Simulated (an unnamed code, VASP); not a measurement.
## MgO in VASP and in the unnamed code

```
Mg O
1.0
     3.52132    0.00000    0.00000
     1.76066   -3.04955   -4.23938
     1.76066    3.04955   -4.23938
Mg O
4 4
Cartesian
  5.2820 1.0165 -5.2518
  3.5213 -2.0330 -5.2518
  1.7607 -1.0165 -3.1321
  3.5213 2.0330 -3.1321
  3.5213 -2.0330 -3.2515
  1.7607 1.0165 -3.2515
  3.5213 2.0330 -5.3712
  5.2820 -1.0165 -5.3712
```

Change from the starting cell: mode 12 frozen in at -0.072 Å and mode 21 at +0.000 Å (largest displacements).

Alike in both runs: task single point; functional PBE; k mesh 8 × 8 × 8; occupations gaussian, width 0.05 eV; no spin polarisation.

```csv
,VASP,unnamed code
version,VASP 6.6.1,unnamed code
potentials or method,"VASP PAW PBE potentials, release 64 (Mg, O)","scalar-relativistic, plane waves, PAW"
plane-wave cutoff (eV),520,520
valence electrons in the cell,32,64
```

|  | VASP | unnamed code | unnamed code less VASP |
| --- | --- | --- | --- |
| gap on the k mesh at the Fermi level (eV) | 3.28 | 3.30 | +0.021 |
| least direct gap on the mesh (eV) | 3.28 | 3.30 | +0.021 |
| pressure (GPa) | 0.4 | 1.0 | +0.58 |
| traceless stress, the component that is largest in VASP (GPa) | 2.81 | 2.87 | +0.065 |
| rms of the force components (eV/Å) | 0.333 | 0.329 | -0.0043 |

Atom by atom the forces differ by 0.004 eV/Å (rms over components). VASP's potentials hold 32 valence electrons a cell and the unnamed code's 64, so a difference there can come from the potentials and not from the codes.

Cost of the runs:

|  | VASP | unnamed code |
| --- | --- | --- |
| wall time | not given | 38 s |
| run on | 1 core | 2 threads |
| processor | Intel Xeon 6975P-C (Granite Rapids) | Arm Neoverse N1 |
| launch command | `mpirun -np 1 vasp_std > vasp.out` | `dft run input.yaml --threads 2 --pin off --max-ram 4096MiB --backend cpu --events-out ev --progress --plain --runs-dir out` |

Each run was timed once on a shared host, so it is rough. A time includes anything else that the run computed. The unnamed code was a development build.
